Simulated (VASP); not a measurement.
Crystal: Si2SnB3.

```
CELL_PARAMETERS angstrom
3.41962 0.00000 0.00000
-1.70981 2.96148 0.00000
0.00000 0.00000 8.11407
ATOMIC_POSITIONS crystal
Si 0.66667 0.33333 0.88332
Si 0.66667 0.33333 0.28089
Sn 0.33333 0.66667 0.61472
B 0.00000 0.00000 0.24517
B 0.00000 0.00000 0.03414
B 0.33333 0.66667 0.94175
```

The cell was generated, and may not be a known phase.

```yaml
Program: VASP 6.6.1
Task: relaxation of cell and atoms
Functional: PBE
Potentials_or_basis: VASP PAW PBE potentials, release 64 (Si, Sn_d, B)
Cutoff: 600 eV
k_mesh: 6 × 6 × 2
Occupations: gaussian, width 0.1 eV
Spin: no spin polarisation
```

At the start: pressure 0.6 GPa; volume 13.70 Å³/atom.

Question: How do energy, volume and symmetry change on relaxing?

Answer: Over 11 steps the energy falls by 6.2 meV/atom and the volume is 13.86 Å³/atom (+1.2 %); space group P3m1 (No. 156, to 0.1 Å) before and after.

The path:
```
step  energy change (eV)  largest force (eV/Å)  pressure (GPa)  volume (Å³)
   1              0.0000                0.2460            0.56        82.17
   2             -0.0142                0.2379            0.03        82.74
   3             -0.0173                0.2533           -0.39        83.23
   4             -0.0225                0.1403            0.01        83.11
   5             -0.0226                0.1409           -0.04        83.12
   6             -0.0265                0.1142            0.03        83.03
   7             -0.0332                0.1131            0.28        82.78
   8             -0.0349                0.1850           -0.34        83.26
   9             -0.0351                0.1499           -0.20        83.15
  10             -0.0369                0.0587           -0.11        83.17
  11             -0.0371                0.0324           -0.07        83.17
```

Final structure:
```
Si Sn B
1.0
     3.38478    0.00000    0.00000
    -1.69239    2.93130    0.00000
     0.00000    0.00000    8.38299
Si Sn B
2 1 3
Cartesian
  1.6924 0.9771 7.3199
  1.6924 0.9771 2.3128
  0.0000 1.9542 5.1913
  0.0000 0.0000 2.0384
  0.0000 0.0000 0.3235
  0.0000 1.9542 7.9632
```

Caveat: the k points lie up to 0.37 Å⁻¹ apart in the final cell, too coarse for converged energies and pressures of a metal; an odd number of electrons without spin polarisation forces a metal; a magnetic or distorted state may lie lower.

The PBE cell relaxation behind this (6 atoms in its input) needed 1.8 min (wall time) on one MPI rank of AMD EPYC 9R45 (Zen 5). Launch command: `mpirun -np 1 vasp_std > vasp.out`. The host was shared with other jobs.
